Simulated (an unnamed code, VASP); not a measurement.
## HBr in VASP and in the unnamed code

The input INCAR:

```
SYSTEM = HBr
PREC = Accurate
ENCUT = 520
EDIFF = 1E-7
ISMEAR = 0
SIGMA = 0.02
LREAL = .False.
LASPH = .True.
NELM = 60
ALGO = Normal
ISIF = 2
LWAVE = .False.
LCHARG = .False.
GGA = PS
NBANDS = 16
```

KPOINTS

```
regular mesh
0
Gamma
  6 6 8
  0 0 0
```

File POSCAR:

```
HBr
1.0
    5.4459128321      0.0000000000      0.0000000000
    0.0000000000      5.4459128321      0.0000000000
    0.0000000000      0.0000000000      3.3423027822
H Br
2 2
Direct
    0.0000000000      0.0000000000      0.0000000000
    0.5000000000      0.5000000000      0.5000000000
    0.0000000000      0.0000000000      0.5000000000
    0.5000000000      0.5000000000      0.0000000000
```

Input for the unnamed code:

```yaml
crystal:
  lattice:
    - [5.4459128156, 0.0, 0.0]
    - [0.0, 5.4459128156, 0.0]
    - [0.0, 0.0, 3.3423027804]
  atoms:
    - { symbol: H, position: [0.0, 0.0, 0.0] }
    - { symbol: H, position: [0.5, 0.5, 0.5] }
    - { symbol: Br, position: [0.0, 0.0, 0.5] }
    - { symbol: Br, position: [0.5, 0.5, 0.0] }
basis:
  ecutwfc: 420
kpoints:
  mp_grid: { grid: [6, 6, 8] }
  band_path: { path: [VBM, CBM], npoints: 2 }
hamiltonian:
  xc: pbesol
scf:
  occupations: { method: gaussian, width: 0.02 }
output:
  forces: true
  stress: true
  eigenvalues: true
checkpoint:
  read: start.run
  write: ck
  compress: false
  write_wavefunctions: false
  write_every: 100000
```

Alike in both runs: task single point; functional PBEsol; k mesh 6 × 6 × 8; occupations gaussian, width 0.02 eV; no spin polarisation.

|  | VASP | unnamed code |
| --- | --- | --- |
| version | VASP 6.6.1 | unnamed code |
| potentials or method | VASP PAW PBE potentials, release 64 (H, Br) | scalar-relativistic, plane waves, PAW |
| plane-wave cutoff (eV) | 520 | 420 |
| valence electrons in the cell | 16 | 16 |

```csv
,VASP,unnamed code,unnamed code less VASP
gap on the k mesh at the Fermi level (eV),1.42,1.43,+0.001
least direct gap on the mesh (eV),1.72,1.72,+0.002
pressure (GPa),0.0,0.0,+0.01
"traceless stress, the component that is largest in VASP (GPa)",0.10,0.06,-0.040
```

VASP's potentials were made for PBE, not for PBEsol. With one functional, cell and mesh, what is left measures potentials, basis and numerics.

Cost of the runs:

|  | VASP | unnamed code |
| --- | --- | --- |
| wall time | not given | 4.1 s |
| run on | 1 core | 1 thread |
| processor | Intel Xeon 6975P-C (Granite Rapids) | Intel Xeon 6975P-C (Granite Rapids) |
| launch command | `mpirun -np 1 vasp_std > vasp.out` | `dft run input.yaml --threads 1 --pin off --max-ram 2560MiB --backend cpu --events-out ev --progress --plain --runs-dir out` |

Each time is that of a single run on a shared host, so it is rough. A time includes anything else that the run computed. The unnamed code was a development build.
